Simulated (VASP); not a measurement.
Input of a VASP 6.6.1 run:

INCAR

```
PREC     = Accurate       # precision mode
ENCUT    = 500            # plane-wave cutoff, eV
EDIFF    = 1E-6           # SCF threshold, eV
ISMEAR   = -1             # smearing method
SIGMA    = 0.05           # smearing width, eV
LREAL    = F              # projectors in reciprocal space
LASPH    = T              # aspherical terms in the spheres
NELM     = 200            # most SCF steps
ALGO     = Normal         # electronic algorithm
ISIF     = 2              # what is computed and relaxed
LWAVE    = F              # write WAVECAR
LCHARG   = F              # write CHGCAR
ISPIN    = 2              # spin polarisation
MAGMOM   = 5.2 0          # initial moments
LORBIT   = 11             # projections on sites
LMAXMIX  = 4              # l up to which the mixer works
GGA      = PS             # functional
NBANDS   = 20             # bands
GGA_COMPAT= F
```

KPOINTS

```
Automatic mesh
0
Gamma
  11 11 11
```

POSCAR

```
MnS
1.0
    0.0000000000      2.8560000000      2.8000000000
    2.8560000000      0.0000000000      2.8000000000
    2.8560000000      2.8560000000      0.0000000000
Mn S
1 1
Direct
    0.0000000000      0.0000000000      0.0000000000
    0.2500000000      0.2500000000      0.2500000000
```

Potentials or basis: VASP PAW PBE potentials, release 64 (Mn_pv, S).

Command:

```console
$ cat potpaw_PBE.64/Mn_pv/POTCAR potpaw_PBE.64/S/POTCAR > POTCAR
$ mpirun -np 1 vasp_std > vasp.out
```

(1) What does it give for the site moments?

(2) Predict the pressure.

(3) What does it give for the net moment?

## Answers

(1) Mn +4.36; S +0.08 μB.

(2) -3.7 GPa.

(3) 4.96 μB per cell.

Caveat: the cell stands under tension; the PAW data sets were made with another functional, which shifts forces and pressure a little; a cell with one magnetic atom can't hold antiferromagnetic order, which such compounds often take.

Time and hardware: the PBEsol single point behind this (2 atoms in its input) took 5.9 min of wall time on one MPI rank of Intel Xeon (Emerald Rapids). The host was shared, so the time is rough.
